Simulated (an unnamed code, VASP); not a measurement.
## One calculation of Hf3H8, two programs

```
Hf H
1.0
     3.88731    0.00000    0.00000
    -1.94365    3.36651    0.00000
     0.00000    0.00000    8.41930
Hf H
3 8
Direct
  0.00000 0.00000 0.84679
  0.00000 0.00000 0.15321
  0.00000 0.00000 0.50000
  0.50000 0.00000 0.50000
  0.00000 0.50000 0.50000
  0.50000 0.50000 0.50000
  0.50000 0.00000 0.00000
  0.00000 0.50000 0.00000
  0.50000 0.50000 0.00000
  0.33333 0.66667 0.50000
  0.66667 0.33333 0.50000
```

Alike in both runs: functional PBE; k mesh 12 × 12 × 6; occupations gaussian, width 0.1 eV; no spin polarisation.

The unnamed code relaxed the structure, and its values are those at the end. VASP's run is a single point on that final structure, the one shown.

```csv
,VASP,unnamed code
version,VASP 6.6.1,unnamed code
potentials or method,"VASP PAW PBE potentials, release 64 (Hf_pv, H)","scalar-relativistic, plane waves, PAW"
plane-wave cutoff (eV),520,420
valence electrons in the cell,38,86
```

The unnamed code gave:

```
gap on the k mesh at the Fermi level (eV) : none
pressure (GPa)                            : 0.0
rms of the force components (eV/Å)        : 0.000
```

**Question.** Estimate VASP's values.

**Answer.** gap on the k mesh at the Fermi level (eV): none; pressure (GPa): -0.7; rms of the force components (eV/Å): 0.030.

A gap of «none» marks a metal or a gap that the smearing closes. VASP's potentials hold 38 valence electrons a cell and the unnamed code's 86, so a difference there can come from the potentials and not from the codes.

Spin-orbit coupling is off throughout.

Run times:

- unnamed code: 164 s of wall time on 1 thread of an AMD EPYC 7R43 (Zen 3), started by `dft run input.yaml --threads 1 --pin off --max-ram 2560MiB --backend cpu --events-out ev --progress --plain --runs-dir out`.

Each run was timed once on a host shared with other jobs, which can slow it. The unnamed code's time covers its whole relaxation, of 6 steps. The unnamed code was a development build. These times show the scale of the cost.
